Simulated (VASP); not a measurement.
# Pd in VASP: notebook

Pd is run at these levels: PBE; tasks: single point, relaxation of the atoms.

Everything below comes from runs of VASP 6.6.1. Logs are shortened: lines on timing, memory, paths and dates and some standing lists are left out, and cuts for length are marked.

### 1 The cell of the first run

The cell holds a slab with vacuum, 4 atoms: a = 2.790 Å, b = 2.790 Å, c = 22.833 Å, α = 90.00°, β = 90.00°, γ = 120.00°.

### 2 Single point, PBE

Contents of INCAR:

```
PREC = Accurate ; ENCUT = 520
EDIFF = 1E-6 ; ISMEAR = -1
SIGMA = 0.08 ; LREAL = F
LASPH = T ; NELM = 100
ALGO = Normal ; ISIF = 2
LWAVE = F ; LCHARG = F
LDIPOL = T ; IDIPOL = 3
DIPOL = 0.5 0.5 0.500 ; GGA = PE
NBANDS = 28
```

Contents of KPOINTS:

```
regular mesh
0
Gamma
  17 17 1
```

Contents of POSCAR:

```
Pd
1.0
    2.7896894626      0.0000000000      0.0000000000
   -1.3948447313      2.4159419433      0.0000000000
    0.0000000000      0.0000000000     22.8333000000
Pd
4
Direct
    0.0000000000      0.0000000000      0.3503651307
    0.3333333340      0.6666666660      0.4501217098
    0.6666666670      0.3333333330      0.5498782896
    0.0000000000      0.0000000000      0.6496348693
```

Potentials or basis: VASP PAW PBE potentials, release 64 (Pd).

Started as:

```bash
$ cat potpaw_PBE.64/Pd/POTCAR > POTCAR
$ mpirun -np 1 vasp_std > vasp.out
```

OUTCAR:

```text
PREC = Accurate
   ENCUT = 520
   EDIFF = 1E-6
   ISMEAR = -1
   LREAL = F
   LASPH = T
   NELM = 100
   ISIF = 2
   GGA = PE

 ion  position               nearest neighbor table
   1  0.000  0.000  0.350-   2 2.79   2 2.79   2 2.79
   2  0.333  0.667  0.450-   1 2.79   1 2.79   1 2.79   3 2.79   3 2.79   3 2.79
   3  0.667  0.333  0.550-   4 2.79   4 2.79   4 2.79   2 2.79   2 2.79   2 2.79
   4  0.000  0.000  0.650-   3 2.79   3 2.79   3 2.79

  LATTYP: Found a hexagonal cell.
 ALAT       =     2.7896894626
 C/A-ratio  =     8.1848895033

  Lattice vectors:

 A1 = (   2.7896894626,   0.0000000000,   0.0000000000)
 A2 = (  -1.3948447313,   2.4159419433,   0.0000000000)
 A3 = (   0.0000000000,   0.0000000000,  22.8333000000)

Analysis of symmetry for initial positions (statically):
=====================================================================
 Subroutine PRICEL returns:
 Original cell was already a primitive cell.

 Routine SETGRP: Setting up the symmetry group for a
 hexagonal supercell.

 Subroutine GETGRP returns: Found 12 space group operations
 (whereof 12 operations were pure point group operations)
 out of a pool of 24 trial point group operations.

The static configuration has the point symmetry D_3d.

Analysis of symmetry for dynamics (positions and initial velocities):
=====================================================================
 Subroutine PRICEL returns:
 Original cell was already a primitive cell.

 Routine SETGRP: Setting up the symmetry group for a
 hexagonal supercell.

 Subroutine GETGRP returns: Found 12 space group operations
 (whereof 12 operations were pure point group operations)
 out of a pool of 24 trial point group operations.

The dynamic configuration has the point symmetry D_3d.

 Subroutine INISYM returns: Found 12 space group operations
 (whereof 12 operations are pure point group operations),
 and found     1 'primitive' translations

----------------------------------------------------------------------------------------

                                     Primitive cell

  volume of cell :     153.8902

  direct lattice vectors                    reciprocal lattice vectors
     2.789689463  0.000000000  0.000000000     0.358462837  0.206958616  0.000000000
    -1.394844731  2.415941943  0.000000000     0.000000000  0.413917231  0.000000000
     0.000000000  0.000000000 22.833300000     0.000000000  0.000000000  0.043795684

  length of vectors
     2.789689463  2.789689463 22.833300000     0.413917231  0.413917231  0.043795684

  position of ions in fractional coordinates (direct lattice)
     0.000000000  0.000000000  0.350365131
     0.333333334  0.666666666  0.450121710
     0.666666667  0.333333333  0.549878290
     0.000000000  0.000000000  0.649634869

  ion indices of the primitive-cell ions
   primitive index   ion index
                 1           1
                 2           2
                 3           3
                 4           4

----------------------------------------------------------------------------------------

 KPOINTS: regular mesh

Automatic generation of k-mesh.
 Grid dimensions read from file:
 generate k-points for:   17   17    1

 Generating k-lattice:

  Cartesian coordinates                     Fractional coordinates (reciprocal lattice)
     0.021086049  0.012174036  0.000000000     0.058823529  0.000000000  0.000000000
     0.000000000  0.024348072  0.000000000     0.000000000  0.058823529  0.000000000
     0.000000000  0.000000000  0.043795684     0.000000000  0.000000000  1.000000000

  Length of vectors
     0.024348072  0.024348072  0.043795684

  Shift w.r.t. Gamma in fractional coordinates (k-lattice)
     0.000000000  0.000000000  0.000000000

 Subroutine IBZKPT returns following result:
 ===========================================

 Found     33 irreducible k-points:

 Following reciprocal coordinates:
            Coordinates               Weight
  0.000000  0.000000  0.000000      1.000000
  0.058824 -0.000000  0.000000      6.000000
  0.117647 -0.000000  0.000000      6.000000
  0.176471 -0.000000  0.000000      6.000000
  0.235294 -0.000000  0.000000      6.000000
  0.294118 -0.000000  0.000000      6.000000
[... 16 lines left out ...]
  0.411765  0.117647  0.000000     12.000000
  0.176471  0.176471  0.000000      6.000000
 [... further k-points ...]
   k-points           NKPTS =     33   k-points in BZ     NKDIM =     33   number of bands    NBANDS=     28
   number of dos      NEDOS =    301   number of ions     NIONS =      4
   total plane-waves  NPLWV = 103680
   dimension x,y,z NGX =    24 NGY =   24 NGZ =  180
   dimension x,y,z NGXF=    48 NGYF=   48 NGZF=  360
   ions per type =               4
   NGX,Y,Z   is equivalent  to a cutoff of  14.30, 14.30, 13.11 a.u.
   NGXF,Y,Z  is equivalent  to a cutoff of  28.60, 28.60, 26.21 a.u.
 SYSTEM =  unknown system
   PREC   = accura    normal or accurate (medium, high low for compatibility)
   ISTART =      0    job   : 0-new  1-cont  2-samecut
   ICHARG =      2    charge: 1-file 2-atom 10-const
   ISPIN  =      1    spin polarized calculation?
   LNONCOLLINEAR =      F non collinear calculations
   LSORBIT =      F    spin-orbit coupling
   LASPH  =      T    aspherical Exc in radial PAW
   ENCUT  =  520.0 eV  38.22 Ry    6.18 a.u.   5.19  5.19 42.45*2*pi/ulx,y,z
   NELM   =    100;   NELMIN=  2; NELMDL= -5     # of ELM steps
   EDIFF  = 0.1E-05   stopping-criterion for ELM
   LREAL  =      F    real-space projection
   EDIFFG = 0.1E-04   stopping-criterion for IOM
   NSW    =      0    number of steps for IOM
   IBRION =     -1    ionic relax: 0-MD 1-quasi-New 2-CG
   NFREE  =      0    steps in history (QN), initial steepest desc. (CG)
   ISIF   =      2    stress and relaxation
   ISYM   =      2    0-nonsym 1-usesym 2-fastsym
   POTIM  = 0.5000    time-step for ionic-motion
   TEBEG  =    0.0;   TEEND  =   0.0 temperature during run
   PSTRESS=    0.0 pullay stress
   NELECT =      40.0000    total number of electrons
   NUPDOWN=      -1.0000    fix difference up-down
   EMIN   =  10.00;   EMAX   =-10.00  energy-range for DOS
   EFERMI =   0.00;   METHOD = LEGACY
   ISMEAR =    -1;   SIGMA  =   0.08  broadening in eV -4-tet -1-fermi 0-gaus
   EFERMI_NEDOS =   21; number of points for ismear=-14 and -15
   IALGO  =     38    algorithm
   IMIX   =      4    mixing-type and parameters
     AMIX     =   0.40;   BMIX     =  1.00
     AMIX_MAG =   1.60;   BMIX_MAG =  1.00
  volume/ion in A,a.u.               =      38.47       259.63
  Fermi-wavevector in a.u.,A,eV,Ry     =   1.044779  1.974346 14.851622  1.091563
  Thomas-Fermi vector in A             =   2.179546
   LORBIT       =      0    0 simple, 1 ext, 2 COOP (PROOUT), +10 PAW based schemes
   GGA     = PE    functional components
   LHFCALC =     F    Hartree Fock is set to
   AEXX    =    0.0000 exact exchange contribution
   IVDW    =     0    specifies the selected vdW correction
   LEPSILON=     F    determine dielectric tensor
   LRPA    =     F    only Hartree local field effects (RPA)
 non-spin polarized calculation
  energy-cutoff  :      520.00
  volume of cell :      153.89
 maximum number of plane-waves:      4173
 NGX is ok and might be reduce to    24

 number of electron      40.0000005 magnetization

 dipolmoment           0.000000      0.000000      0.000000 electrons x Angstroem

 Free energy of the ion-electron system (eV)
  ---------------------------------------------------
  ext. energy  EPLUGINS =         0.00000000
  ---------------------------------------------------
  free energy    TOTEN  =       -19.84162415 eV

  energy without entropy =      -19.64687347  energy(sigma->0) =      -19.74424881

 E-fermi :   0.5074     XC(G=0):  -5.8984

 val. band max:        0.5066772199   @ k =   0.3529   0.2353   0.0000
 cond. band min:       0.5103078309   @ k =   0.2941   0.1176   0.0000
 fundamental gap:      0.0036306110
 Fermi energy:         0.5073870494

 k-point     1 :       0.0000    0.0000    0.0000
  band No.  band energies     occupation
      1      -5.8638      2.00000
      2      -4.8240      2.00000
      3      -4.2897      2.00000
      4      -4.1478      2.00000
      5      -2.1598      2.00000
      6      -2.0874      2.00000
[... 20 lines left out ...]
     27       5.7645      0.00000
     28       6.8480      0.00000

 k-point     2 :       0.0588   -0.0000    0.0000
  band No.  band energies     occupation
      1      -5.7577      2.00000
      2      -4.7214      2.00000
      3      -4.2062      2.00000
      4      -4.0521      2.00000
      5      -2.1972      2.00000
      6      -2.1703      2.00000
[... 20 lines left out ...]
     27       5.8481      0.00000
     28       6.9419      0.00000

 k-point     3 :       0.1176   -0.0000    0.0000
  band No.  band energies     occupation
      1      -5.4521      2.00000
      2      -4.4351      2.00000
      3      -3.9774      2.00000
      4      -3.7886      2.00000
      5      -2.4271      2.00000
      6      -2.2794      2.00000
[... 20 lines left out ...]
     27       6.0965      0.00000
     28       7.2238      0.00000

 k-point     4 :       0.1765   -0.0000    0.0000
  band No.  band energies     occupation
      1      -4.9949      2.00000
      2      -4.0566      2.00000
      3      -3.6956      2.00000
      4      -3.4417      2.00000
      5      -2.7002      2.00000
      6      -2.4508      2.00000
[... 578 lines left out ...]
     27       9.0296      0.00000
     28      10.0571      0.00000

 k-point    23 :       0.4118    0.1176    0.0000
  band No.  band energies     occupation
      1      -4.0587      2.00000
      2      -3.9252      2.00000
      3      -3.8388      2.00000
      4      -3.5060      2.00000
      5      -3.3072      2.00000
      6      -3.0453      2.00000
[... 20 lines left out ...]
     27       8.5351      0.00000
     28      10.0678      0.00000

 k-point    24 :       0.1765    0.1765    0.0000
  band No.  band energies     occupation
      1      -3.8312      2.00000
      2      -3.4843      2.00000
      3      -3.2313      2.00000
      4      -3.0884      2.00000
      5      -3.0050      2.00000
      6      -2.7581      2.00000
[... 20 lines left out ...]
     27       8.1276      0.00000
     28       9.3825      0.00000

 [... further k-points ...]

------------------------ aborting loop because EDIFF is reached ----------------------------------------

 vacuum level on the upper side and lower side of the slab       (xc-potential included)        -0.138        -0.138

  FORCE on cell =-STRESS in cart. coord.  units (eV):
  Direction    XX          YY          ZZ          XY          YZ          ZX
  --------------------------------------------------------------------------------------
  -------------------------------------------------------------------------------------
  Total       -2.1456965     -2.1456965     -0.2316731      0.0000000     -0.0000000      0.0000000
  in kB      -22.3392111    -22.3392111     -2.4119881      0.0000000     -0.0000000      0.0000000
  external PRESSURE =     -15.6968034 kB  Pullay stress =       0.0000000 kB

 VOLUME and BASIS-vectors are now :
 -----------------------------------------------------------------------------
  energy-cutoff  :      520.00
  volume of cell :      153.89
      direct lattice vectors                 reciprocal lattice vectors
     2.789689463  0.000000000  0.000000000     0.358462837  0.206958616  0.000000000
    -1.394844731  2.415941943  0.000000000     0.000000000  0.413917231  0.000000000
     0.000000000  0.000000000 22.833300000     0.000000000  0.000000000  0.043795684

 POSITION                                       TOTAL-FORCE (eV/Angst)
 -----------------------------------------------------------------------------------
      0.00000      0.00000      7.99999        -0.000000     -0.000000     -0.003161
      0.00000      1.61063     10.27776        -0.000000      0.000000      0.097091
      1.39484      0.80531     12.55554         0.000000     -0.000000     -0.097091
      0.00000      0.00000     14.83331        -0.000000     -0.000000      0.003161
 -----------------------------------------------------------------------------------
    total drift:                               -0.000001      0.000001      0.000012

  FREE ENERGIE OF THE ION-ELECTRON SYSTEM (eV)
  ---------------------------------------------------
  free  energy   TOTEN  =       -19.8416241462 eV

  energy  without entropy=      -19.6468734686  energy(sigma->0) =      -19.74424881

 vacuum level on the upper side and lower side of the slab         5.649         5.649
```

Run time: 3.8 min. Hardware: 1 thread of Intel Xeon 8481C, shared host; peak memory 0.36 GiB.

Results:

| Quantity | Value |
| --- | --- |
| Free energy | -19.8416 eV |
| Largest force | 0.097 eV/Å |
| Band gap on the k mesh | zero (bands 20 and 21 overlap by 0.84 eV) |

Forces on the atoms (eV/Å):
```
Pd   0.000  0.000 -0.003
Pd   0.000  0.000  0.097
Pd   0.000  0.000 -0.097
Pd   0.000  0.000  0.003
```

(Part 1 of 2 ends here.)
